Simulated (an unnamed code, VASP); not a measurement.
SiO2 in VASP and in the unnamed code

```
Si O
1.0
     0.00000    4.92180    0.00000
    -4.26245    2.46090    0.00000
    -2.13123    3.69135   10.83368
Si O
6 12
Direct
  0.70844 0.23923 0.58333
  0.95844 0.48923 0.08333
  0.09421 0.62500 0.75000
  0.34421 0.87500 0.25000
  0.07267 0.01077 0.91667
  0.32267 0.26077 0.41667
  0.15807 0.71561 0.85763
  0.40807 0.96561 0.35763
  0.00879 0.32669 0.80904
  0.25879 0.57669 0.30904
  0.79904 0.92331 0.69096
  0.04904 0.17331 0.19096
  0.00679 0.32459 0.52430
  0.25679 0.57459 0.02430
  0.41012 0.53439 0.64237
  0.66012 0.78439 0.14237
  0.36782 0.92541 0.97570
  0.61782 0.17541 0.47570
```

Alike in both runs: task single point; functional r2SCAN; k mesh 5 × 5 × 2; occupations gaussian, width 0.05 eV; no spin polarisation.

|  | VASP | unnamed code |
| --- | --- | --- |
| version | VASP 6.6.1 | unnamed code |
| potentials or method | VASP PAW PBE potentials, release 64 (Si, O), cutoff 660 eV | scalar-relativistic, plane waves, PAW |
| valence electrons in the cell | 96 | 96 |

```csv
,VASP,unnamed code,unnamed code less VASP
gap on the k mesh at the Fermi level (eV),none,none,-
pressure (GPa),3.7,3.7,+0.03
"traceless stress, the component that is largest in VASP (GPa)",5.69,5.71,+0.019
rms of the force components (eV/Å),1.422,1.443,+0.0214
```

VASP's potentials were made for PBE, not for r2SCAN. Atom by atom the forces differ by 0.043 eV/Å (rms over components). A gap of «none» marks a metal or a gap that the smearing closes. The functional is the same, so the differences come from potentials, cutoffs and numerics.

How long it took:

|  | VASP | unnamed code |
| --- | --- | --- |
| wall time | not given | 45 s |
| run on | 1 core | 2 threads |
| processor | Intel Xeon 8259CL | AMD EPYC 7R43 (Zen 3) |
| launch command | `mpirun -np 1 vasp_std > vasp.out` | `dft run input.yaml --threads 2 --pin off --max-ram 5120MiB --backend cpu --events-out ev --progress --plain --runs-dir out` |

Each time is that of a single run on a shared host, so it is rough. A time includes anything else that the run computed. The unnamed code was a development build.
